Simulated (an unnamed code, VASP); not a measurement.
## NbC2 in VASP and in the unnamed code

Contents of INCAR:

```
SYSTEM = NbC2
  PREC = Accurate
  ENCUT = 520
  EDIFF = 1E-6
  ISMEAR = 0
  SIGMA = 0.2
  LREAL = .False.
  LASPH = .True.
  NELM = 80
  ALGO = Normal
  ISIF = 2
  LWAVE = .False.
  LCHARG = .False.
  GGA = PE
  NBANDS = 54
```

The input KPOINTS:

```
Automatic mesh
0
Gamma
  6 4 4
  0 0 0
```

The input POSCAR:

```
NbC2
1.0
    2.5996333750     -2.6611088018      0.5320904853
    0.5167010338      0.0000000000     -5.9587967117
    5.1992667500      5.3222176036      1.0641809707
Nb C
4 8
Direct
    0.4225853319      0.7500000000      0.2887073341
    0.4225853319      0.7500000000      0.7887073341
    0.5774146681      0.2500000000      0.2112926659
    0.5774146681      0.2500000000      0.7112926659
    0.5274470492      0.0851989256      0.4441166353
    0.5274470492      0.0851989256      0.9441166353
    0.4725529508      0.9148010744      0.0558833647
    0.4725529508      0.9148010744      0.5558833647
    0.1117667295      0.4148010744      0.2362764754
    0.1117667295      0.4148010744      0.7362764754
    0.8882332705      0.5851989256      0.2637235246
    0.8882332705      0.5851989256      0.7637235246
```

Input for the unnamed code:

```yaml
crystal:
  lattice:
    - [2.599633375, -2.6611088018, 0.5320904853]
    - [0.5167010338, 0.0, -5.9587967117]
    - [5.19926675, 5.3222176036, 1.0641809707]
  atoms:
    - { symbol: Nb, position: [0.4225853319, 0.75, 0.2887073341] }
    - { symbol: Nb, position: [0.4225853319, 0.75, 0.7887073341] }
    - { symbol: Nb, position: [0.5774146681, 0.25, 0.2112926659] }
    - { symbol: Nb, position: [0.5774146681, 0.25, 0.7112926659] }
    - { symbol: C, position: [0.5274470492, 0.0851989256, 0.4441166353] }
    - { symbol: C, position: [0.5274470492, 0.0851989256, 0.9441166353] }
    - { symbol: C, position: [0.4725529508, 0.9148010744, 0.0558833647] }
    - { symbol: C, position: [0.4725529508, 0.9148010744, 0.5558833647] }
    - { symbol: C, position: [0.1117667295, 0.4148010744, 0.2362764754] }
    - { symbol: C, position: [0.1117667295, 0.4148010744, 0.7362764754] }
    - { symbol: C, position: [0.8882332705, 0.5851989256, 0.2637235246] }
    - { symbol: C, position: [0.8882332705, 0.5851989256, 0.7637235246] }
basis:
  ecutwfc: 420
kpoints:
  mp_grid: { grid: [6, 4, 4] }
hamiltonian:
  xc: pbe
scf:
  occupations: { method: gaussian, width: 0.2 }
  lower_state_search: "off"
output:
  forces: true
  stress: true
  eigenvalues: true
```

Alike in both runs: task single point; functional PBE; k mesh 6 × 4 × 4; occupations gaussian, width 0.2 eV; no spin polarisation.

|  | VASP | unnamed code |
| --- | --- | --- |
| version | VASP 6.6.1 | unnamed code |
| potentials or method | VASP PAW PBE potentials, release 64 (Nb_sv, C) | scalar-relativistic, plane waves, PAW |
| plane-wave cutoff (eV) | 520 | 420 |
| valence electrons in the cell | 84 | 84 |

|  | VASP | unnamed code | unnamed code less VASP |
| --- | --- | --- | --- |
| gap on the k mesh at the Fermi level (eV) | none | none | - |
| pressure (GPa) | -0.1 | 0.1 | +0.17 |
| traceless stress, the component that is largest in VASP (GPa) | 0.19 | 0.12 | -0.067 |
| rms of the force components (eV/Å) | 0.060 | 0.027 | -0.0337 |

Atom by atom the forces differ by 0.046 eV/Å (rms over components). A gap of «none» marks a metal or a gap that the smearing closes. With one functional, cell and mesh, what is left measures potentials, basis and numerics.

How long it took:

|  | VASP | unnamed code |
| --- | --- | --- |
| wall time | not given | 13 s |
| run on | 1 core | 1 thread |
| processor | Intel Xeon Platinum 8375C (Ice Lake) | Intel Xeon 6975P-C (Granite Rapids) |
| launch command | `mpirun -np 1 vasp_std > vasp.out` | `dft run input.yaml --threads 1 --pin off --max-ram 2560MiB --backend cpu --events-out ev --progress --plain --runs-dir out` |

Each run was timed once on a host shared with other jobs, which can slow it. A time includes anything else that the run computed. The unnamed code was a development build. These times show the scale of the cost.
